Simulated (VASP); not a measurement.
# Sr (P6_3/mmc) in VASP: single point with PBE

Aim: the single point of Sr with PBE.

Everything below comes from runs of VASP 6.6.1. Logs are shortened: lines on timing, memory, paths and dates and some standing lists are left out, and cuts for length are marked.

**1. The cell of the first run**

The structure is hexagonal, space group P6_3/mmc (No. 194). The conventional cell has a = 4.264 Å, b = 4.264 Å, c = 13.975 Å, α = 90.00°, β = 90.00°, γ = 120.00°. Sr (site symmetry -3m) has 12 Sr at 4.26 to 4.27 Å within 5.6 Å. Within 5.6 Å of Sr (site symmetry -6m2) lie 12 Sr at 4.26 to 4.27 Å.

This isn't the form of Sr at room conditions, which is fcc.

**2. Single point, PBE**

Contents of INCAR:

```
PREC     = Accurate       # precision mode
ENCUT    = 520            # plane-wave cutoff, eV
EDIFF    = 1E-7           # SCF threshold, eV
ISMEAR   = 0              # smearing method
SIGMA    = 0.1            # smearing width, eV
LREAL    = False          # projectors in reciprocal space
LASPH    = True           # aspherical terms in the spheres
NELM     = 60             # most SCF steps
ALGO     = Fast           # electronic algorithm
ISIF     = 2              # what is computed and relaxed
LWAVE    = False          # write WAVECAR
LCHARG   = True           # write CHGCAR
GGA      = PE             # functional
LELF     = True           # ELF
LVHAR    = True         
NBANDS   = 28             # bands
```

Contents of KPOINTS:

```
Automatic mesh
0
Gamma
  12 12 4
```

Contents of POSCAR:

```
Sr
1.0
    4.2644283064      0.0000000000      0.0000000000
   -2.1322141532      3.6931032460      0.0000000000
    0.0000000000      0.0000000000     13.9752055245
Sr
4
Direct
    0.0000000000      0.0000000000      0.0000000000
    0.3333333333      0.6666666667      0.2500000000
    0.0000000000      0.0000000000      0.5000000000
    0.6666666667      0.3333333333      0.7500000000
```

Potentials or basis: VASP PAW PBE potentials, release 64 (Sr_sv).

Launch:

```bash
$ cat potpaw_PBE.64/Sr_sv/POTCAR > POTCAR
$ mpirun -np 1 vasp_std > vasp.out
```

OUTCAR:

```text
PREC = Accurate
   ENCUT = 520
   EDIFF = 1E-7
   ISMEAR = 0
   LREAL = False
   LASPH = True
   NELM = 60
   ISIF = 2
   GGA = PE

 ion  position               nearest neighbor table
   1  0.000  0.000  0.000-   2 4.27   4 4.27   4 4.27   2 4.27   4 4.27   2 4.27
   2  0.333  0.667  0.250-   1 4.27   3 4.27   1 4.27   3 4.27   1 4.27   3 4.27
   3  0.000  0.000  0.500-   2 4.27   4 4.27   4 4.27   2 4.27   4 4.27   2 4.27
   4  0.667  0.333  0.750-   1 4.27   3 4.27   1 4.27   3 4.27   1 4.27   3 4.27

  LATTYP: Found a hexagonal cell.
 ALAT       =     4.2644283064
 C/A-ratio  =     3.2771580433

  Lattice vectors:

 A1 = (   4.2644283064,   0.0000000000,   0.0000000000)
 A2 = (  -2.1322141532,   3.6931032460,   0.0000000000)
 A3 = (   0.0000000000,   0.0000000000,  13.9752055245)

Analysis of symmetry for initial positions (statically):
=====================================================================
 Subroutine PRICEL returns:
 Original cell was already a primitive cell.

 Routine SETGRP: Setting up the symmetry group for a
 hexagonal supercell.

 Subroutine GETGRP returns: Found 24 space group operations
 (whereof 12 operations were pure point group operations)
 out of a pool of 24 trial point group operations.

The static configuration has the point symmetry D_3d.
 The point group associated with its full space group is D_6h.

Analysis of symmetry for dynamics (positions and initial velocities):
=====================================================================
 Subroutine PRICEL returns:
 Original cell was already a primitive cell.

 Routine SETGRP: Setting up the symmetry group for a
 hexagonal supercell.

 Subroutine GETGRP returns: Found 24 space group operations
 (whereof 12 operations were pure point group operations)
 out of a pool of 24 trial point group operations.

The dynamic configuration has the point symmetry D_3d.
 The point group associated with its full space group is D_6h.

 Subroutine INISYM returns: Found 24 space group operations
 (whereof 12 operations are pure point group operations),
 and found     1 'primitive' translations

----------------------------------------------------------------------------------------

                                     Primitive cell

  volume of cell :     220.0951

  direct lattice vectors                    reciprocal lattice vectors
[... 84 lines left out ...]
   ICHARG =      2    charge: 1-file 2-atom 10-const
   ISPIN  =      1    spin polarized calculation?
   LNONCOLLINEAR =      F non collinear calculations
   LSORBIT =      F    spin-orbit coupling
   LASPH  =      T    aspherical Exc in radial PAW
   ENCUT  =  520.0 eV  38.22 Ry    6.18 a.u.   7.93  7.93 25.98*2*pi/ulx,y,z
   NELM   =     60;   NELMIN=  2; NELMDL= -5     # of ELM steps
   EDIFF  = 0.1E-06   stopping-criterion for ELM
   LREAL  =      F    real-space projection
   EDIFFG = 0.1E-05   stopping-criterion for IOM
   NSW    =      0    number of steps for IOM
   IBRION =     -1    ionic relax: 0-MD 1-quasi-New 2-CG
   NFREE  =      0    steps in history (QN), initial steepest desc. (CG)
   ISIF   =      2    stress and relaxation
   ISYM   =      2    0-nonsym 1-usesym 2-fastsym
   POTIM  = 0.5000    time-step for ionic-motion
   TEBEG  =    0.0;   TEEND  =   0.0 temperature during run
   PSTRESS=    0.0 pullay stress
   NELECT =      40.0000    total number of electrons
   NUPDOWN=      -1.0000    fix difference up-down
   EMIN   =  10.00;   EMAX   =-10.00  energy-range for DOS
   EFERMI =   0.00;   METHOD = LEGACY
   ISMEAR =     0;   SIGMA  =   0.10  broadening in eV -4-tet -1-fermi 0-gaus
   EFERMI_NEDOS =   21; number of points for ismear=-14 and -15
   IALGO  =     68    algorithm
   IMIX   =      4    mixing-type and parameters
     AMIX     =   0.40;   BMIX     =  1.00
     AMIX_MAG =   1.60;   BMIX_MAG =  1.00
  volume/ion in A,a.u.               =      55.02       371.32
  Fermi-wavevector in a.u.,A,eV,Ry     =   0.927309  1.752361 11.699687  0.859903
  Thomas-Fermi vector in A             =   2.053365
   LORBIT       =      0    0 simple, 1 ext, 2 COOP (PROOUT), +10 PAW based schemes
   GGA     = PE    functional components
   LHFCALC =     F    Hartree Fock is set to
   AEXX    =    0.0000 exact exchange contribution
   IVDW    =     0    specifies the selected vdW correction
   LEPSILON=     F    determine dielectric tensor
   LRPA    =     F    only Hartree local field effects (RPA)
 non-spin polarized calculation
 RMM-DIIS sequential band-by-band and
 Gauss-broadening in eV      SIGMA  =   0.10
  energy-cutoff  :      520.00
  volume of cell :      220.10
 maximum number of plane-waves:      5970
 NGX is ok and might be reduce to    32
   NGX = 15   NGY = 15   NGZ = 51

 number of electron      40.0000000 magnetization

 Free energy of the ion-electron system (eV)
  ---------------------------------------------------
  ext. energy  EPLUGINS =         0.00000000
  ---------------------------------------------------
  free energy    TOTEN  =        -6.55541650 eV

  energy without entropy =       -6.53063791  energy(sigma->0) =       -6.54302721

 E-fermi :   1.6004     XC(G=0):  -7.3485

 val. band max:        1.6001895498   @ k =   0.1667  -0.0000   0.0000
 cond. band min:       1.6025229846   @ k =   0.1667   0.1667   0.0000
 fundamental gap:      0.0023334348
 Fermi energy:         1.6004291708

 k-point     1 :       0.0000    0.0000    0.0000
  band No.  band energies     occupation
      1     -35.0350      2.00000
      2     -35.0293      2.00000
      3     -35.0267      2.00000
      4     -35.0211      2.00000
      5     -17.1147      2.00000
      6     -17.0218      2.00000
[... 733 lines left out ...]
     27       3.3892      0.00000
     28       3.6118      0.00000

 [... further k-points ...]
[... 5 lines left out ...]
  --------------------------------------------------------------------------------------
  -------------------------------------------------------------------------------------
  Total        0.0057136      0.0057136      0.0084051      0.0000000     -0.0000000      0.0000000
  in kB        0.0415921      0.0415921      0.0611844      0.0000000     -0.0000000      0.0000000
  external PRESSURE =       0.0481229 kB  Pullay stress =       0.0000000 kB

 VOLUME and BASIS-vectors are now :
 -----------------------------------------------------------------------------
  energy-cutoff  :      520.00
  volume of cell :      220.10
      direct lattice vectors                 reciprocal lattice vectors
     4.264428306  0.000000000  0.000000000     0.234498021  0.135387496  0.000000000
    -2.132214153  3.693103246  0.000000000     0.000000000  0.270774991  0.000000000
     0.000000000  0.000000000 13.975205524     0.000000000  0.000000000  0.071555298

 POSITION                                       TOTAL-FORCE (eV/Angst)
 -----------------------------------------------------------------------------------
      0.00000      0.00000      0.00000         0.000000      0.000000      0.000000
     -0.00000      2.46207      3.49380        -0.000000      0.000000     -0.000000
      0.00000      0.00000      6.98760         0.000000      0.000000      0.000000
      2.13221      1.23103     10.48140        -0.000000     -0.000000      0.000000
 -----------------------------------------------------------------------------------
    total drift:                               -0.000000      0.000000      0.000000

  FREE ENERGIE OF THE ION-ELECTRON SYSTEM (eV)
  ---------------------------------------------------
  free  energy   TOTEN  =        -6.5554165045 eV

  energy  without entropy=       -6.5306379082  energy(sigma->0) =       -6.54302721
```

OSZICAR:

```text
N       E                     dE             d eps       ncg     rms          rms(c)
DAV:   1     0.256378232965E+03    0.25638E+03   -0.18244E+04  3200   0.122E+03
DAV:   2     0.146702003005E+02   -0.24171E+03   -0.23837E+03  3776   0.283E+02
DAV:   3    -0.533549881905E+01   -0.20006E+02   -0.19771E+02  5004   0.582E+01
[... 13 lines left out ...]
RMM:  17    -0.655541597741E+01   -0.10838E-05   -0.46239E-06  4406   0.457E-03    0.758E-04
RMM:  18    -0.655541615905E+01   -0.18164E-06   -0.22266E-06  3820   0.303E-03    0.340E-04
RMM:  19    -0.655541630989E+01   -0.15084E-06   -0.16190E-06  3305   0.225E-03    0.639E-04
RMM:  20    -0.655541642880E+01   -0.11891E-06   -0.80813E-07  3029   0.173E-03    0.342E-04
RMM:  21    -0.655541650454E+01   -0.75738E-07   -0.55727E-07  2730   0.140E-03
   1 F= -.65554165E+01 E0= -.65430272E+01  d E =-.247786E-01
```

It took 6.5 min on 1 thread of Intel Xeon 6975P-C (Granite Rapids), shared host; peak memory 0.48 GiB.

Results:

| Property | Result |
| --- | --- |
| Free energy | -6.5554 eV |
| Pressure | 0.0 GPa |
| Band gap on the k mesh | zero (bands 20 and 21 overlap by 0.20 eV) |

Levels at points of the mesh, in eV from the Fermi level:
| k point | band 16 | band 17 | band 18 | band 19 | band 20 | band 21 | band 22 | band 23 | band 24 | band 25 |
| --- | --- | --- | --- | --- | --- | --- | --- | --- | --- | --- |
| (0.00, 0.00, 0.00) | -18.52 | -3.66 | -2.73 | -2.73 | -1.15 | 0.03 | 1.23 | 1.25 | 2.20 | 2.21 |
| (0.50, 0.00, 0.00) | -18.55 | -1.13 | -0.83 | -0.77 | -0.60 | 0.05 | 0.22 | 0.28 | 0.30 | 1.16 |
| (0.00, 0.00, 0.50) | -18.53 | -3.42 | -3.42 | -1.79 | -1.79 | 0.51 | 0.51 | 1.95 | 1.95 | 2.27 |
| (0.50, 0.00, 0.50) | -18.56 | -1.02 | -1.02 | -0.65 | -0.65 | 0.10 | 0.10 | 0.34 | 0.34 | 1.07 |
